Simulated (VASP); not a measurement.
The system is NbC2.

```
Nb C
1.0
     3.20640    0.00000    0.00000
    -1.60320    2.77682    0.00000
     0.00000    0.00000    3.07119
Nb C
1 2
Cartesian
  0.0000 0.0000 0.0000
  0.0000 1.8512 1.5356
  1.6032 0.9256 1.5356
```

| Item | Value |
| --- | --- |
| Program | VASP 6.6.1 |
| Task | relaxation of cell and atoms |
| Functional | PBE |
| Potentials or basis | VASP PAW PBE potentials, release 64 (Nb_sv, C) |
| Cutoff | 600 eV |
| k mesh | 15 × 15 × 14 |
| Occupations | gaussian, width 0.1 eV |
| Spin | no spin polarisation |

At the start: pressure -0.8 GPa; volume 9.11 Å³/atom.

Question: Where does the relaxation end?

Answer: Over 6 steps the energy falls by 2.1 meV/atom and the volume is 9.05 Å³/atom (-0.7 %); space group P6/mmm (No. 191, to 0.1 Å) before and after.

The path:
```
step  energy change (eV)  largest force (eV/Å)  pressure (GPa)  volume (Å³)
   1              0.0000                0.0000           -0.78        27.34
   2             -0.0058                0.0000            0.13        27.17
   3             -0.0061                0.0000            0.43        27.11
   4             -0.0061                0.0000            0.40        27.11
   5             -0.0061                0.0000           -0.52        27.21
   6             -0.0062                0.0000           -0.02        27.16
```

Final structure:
```yaml
crystal:
  lattice:
    - [3.17843, 0.00000, 0.00000]
    - [-1.58921, 2.75260, 0.00000]
    - [0.00000, 0.00000, 3.10391]
  atoms:
    - { symbol: Nb, position: [0.00000, 0.00000, 0.00000] }
    - { symbol: C, position: [0.33333, 0.66667, 0.50000] }
    - { symbol: C, position: [0.66667, 0.33333, 0.50000] }
```

Caveat: the highest band is partly filled, so the run has too few bands.

Cost: the PBE cell relaxation behind this (3 atoms in its input) took 11 min of wall time on one MPI rank of Intel Xeon 8259CL. Launch command: `mpirun -np 1 vasp_std > vasp.out`. The host was shared with other jobs, which can slow a run.
